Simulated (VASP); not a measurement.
Input of a VASP 6.6.1 run:

INCAR

```
ALGO = Normal
EDIFF = 1E-7
EDIFFG = -0.08
ENCUT = 500
GGA = PE
GGA_COMPAT = False
IBRION = 2
ISIF = 3
ISMEAR = 0
LASPH = True
LCHARG = False
LREAL = False
LWAVE = False
NELM = 120
NELMIN = 4
NSW = 36
PREC = Accurate
SIGMA = 0.15
```

KPOINTS

```
k-points
0
Gamma
  4 4 1
```

The input POSCAR:

```
NbWS4
1.0
    3.2500000000      0.0000000000      0.0000000000
   -1.6250000000      2.8145825600      0.0000000000
    0.0000000000      0.0000000000     13.3000000000
Nb W S
1 1 4
Direct
    0.3333333300      0.6666666700      0.0000000000
    0.6666666700      0.3333333300      0.5000000000
    0.6666666700      0.3333333300      0.1180000000
    0.6666666700      0.3333333300      0.8820000000
    0.3333333300      0.6666666700      0.3820000000
    0.3333333300      0.6666666700      0.6180000000
```

Potentials or basis: VASP PAW PBE potentials, release 64 (Nb_sv, W_sv, S).

Command:

```sh
$ cat potpaw_PBE.64/Nb_sv/POTCAR potpaw_PBE.64/W_sv/POTCAR potpaw_PBE.64/S/POTCAR > POTCAR
$ mpirun -np 1 vasp_std > vasp.out
```

Task: What does it give for the relaxed volume?

Result: 20.45 Å³/atom.

Task: Predict the band gap on the k mesh.

Result: Zero (an odd number of electrons rules out a gap without spin polarisation).

Stress tensor (GPa, compression positive):
```
-0.15  0.00  0.00
 0.00 -0.15  0.00
 0.00  0.00  0.35
```

Caveat: the k points lie up to 0.56 Å⁻¹ apart in the final cell, too coarse for converged energies and pressures of a metal; spin-orbit coupling is left out, which moves the levels of the heavy elements; this functional lacks dispersion, which binds layers or chains, so the pressure and a relaxed spacing across them are unreliable; an odd number of electrons without spin polarisation forces a metal; a magnetic or distorted state may lie lower.

The PBE cell relaxation behind this (6 atoms in its input) took 98 s of wall time on one MPI rank of Intel Xeon 8481C. The host was shared, so the time is rough.
